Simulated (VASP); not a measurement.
NaY3, 4 atoms in the cell. It takes space group Pm-3m (No. 221, cubic). Conventional cell: a = 4.912 Å, b = 4.912 Å, c = 4.912 Å, α = 90.00°, β = 90.00°, γ = 90.00°. Y (site symmetry 4/mmm) has 8 Y at 3.47 Å and 4 Na at 3.47 Å within 4.6 Å. Within 4.6 Å of Na (site symmetry m-3m) lie 12 Y at 3.47 Å. 

| Item | Value |
| --- | --- |
| Program | VASP 6.6.1 |
| Task | relaxation of cell and atoms |
| Functional | LDA |
| Potentials or basis | VASP PAW LDA potentials, release 64 (Y_sv, Na_pv) |
| Cutoff | 500 eV |
| k mesh | 5 × 5 × 5 |
| Occupations | fermi-dirac, width 0.1 eV |
| Spin | no spin polarisation |
| Dipole correction | no |
| Further INCAR settings | ALGO = Normal; EDIFF = 1e-07; IBRION = 2; EDIFFG = -0.03; NSW = 80; ISIF = 3 |

Potentials or basis: VASP PAW LDA potentials, release 64 (Y_sv, Na_pv).

Launch:

```sh
$ cat potpaw_LDA.64/Y_sv/POTCAR potpaw_LDA.64/Na_pv/POTCAR > POTCAR
$ mpirun -np 1 vasp_std > vasp.out
```

Hardware: 1 thread of Intel(R) Xeon(R) Processor (Emerald Rapids), with other jobs on the host.

**Question.** Estimate the wall time of this run.

**Answer.** It took 63 s on 1 thread of Intel(R) Xeon(R) Processor (Emerald Rapids), with other jobs on the host, peak memory 0.18 GiB. Counts: scf iterations 14, k points 10, ion steps 1.
